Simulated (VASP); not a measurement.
A run of VASP 6.6.1:

The input POSCAR:

```
MgTl2
1.0
    6.0210237270      0.0000000000      0.0000000000
   -3.0105118635      5.2143595044      0.0000000000
    0.0000000000      0.0000000000      7.8653870000
Mg Tl
2 4
Direct
    0.3333333333      0.6666666667      0.2500000000
    0.6666666667      0.3333333333      0.7500000000
    0.0000000000      0.0000000000      0.0000000000
    0.0000000000      0.0000000000      0.5000000000
    0.6666666667      0.3333333333      0.2500000000
    0.3333333333      0.6666666667      0.7500000000
```

Contents of INCAR.step1:

```
SYSTEM = MgTl2
PREC     = Accurate       ! precision mode
ENCUT    = 520            ! plane-wave cutoff, eV
ISMEAR   = 1              ! smearing method
SIGMA    = 0.0624         ! smearing width, eV
LREAL    = .False.        ! projectors in reciprocal space
LASPH    = .True.         ! aspherical terms in the spheres
NELM     = 80             ! most SCF steps
NBANDS   = 37             ! bands
GGA      = PE             ! functional
ALGO     = Normal         ! electronic algorithm
EDIFF    = 1E-4           ! SCF threshold, eV
LWAVE    = .True.         ! write WAVECAR
LCHARG   = .False.        ! write CHGCAR
```

File INCAR.step2:

```
SYSTEM = MgTl2
PREC     = Accurate       ! precision mode
ENCUT    = 520            ! plane-wave cutoff, eV
EDIFF    = 1E-6           ! SCF threshold, eV
ISMEAR   = 1              ! smearing method
SIGMA    = 0.0624         ! smearing width, eV
LREAL    = .False.        ! projectors in reciprocal space
LASPH    = .True.         ! aspherical terms in the spheres
NELM     = 80             ! most SCF steps
ALGO     = Normal         ! electronic algorithm
ISIF     = 2              ! what is computed and relaxed
LWAVE    = .False.        ! write WAVECAR
LCHARG   = .False.        ! write CHGCAR
METAGGA  = R2SCAN         ! meta-GGA
LMIXTAU  = .True.       
NBANDS   = 37             ! bands
ISTART   = 1
```

KPOINTS

```
regular mesh
0
Gamma
  6 6 4
  0 0 0
```

Potentials or basis: VASP PAW PBE potentials, release 64 (Mg, Tl_d).

Run with:

```sh
$ cat potpaw_PBE.64/Mg/POTCAR potpaw_PBE.64/Tl_d/POTCAR > POTCAR
$ cp INCAR.step1 INCAR
$ mpirun -np 1 vasp_std > vasp.out
$ cp INCAR.step2 INCAR
$ mpirun -np 1 vasp_std > vasp.out
```

Hardware: 1 thread of Intel Xeon 8481C, on a shared host.

**Question.** How long does it take, and how much memory?

**Answer.** It took 10 min on 1 thread of Intel Xeon 8481C, on a shared host, peak memory 0.48 GiB. Counts: k points 21.
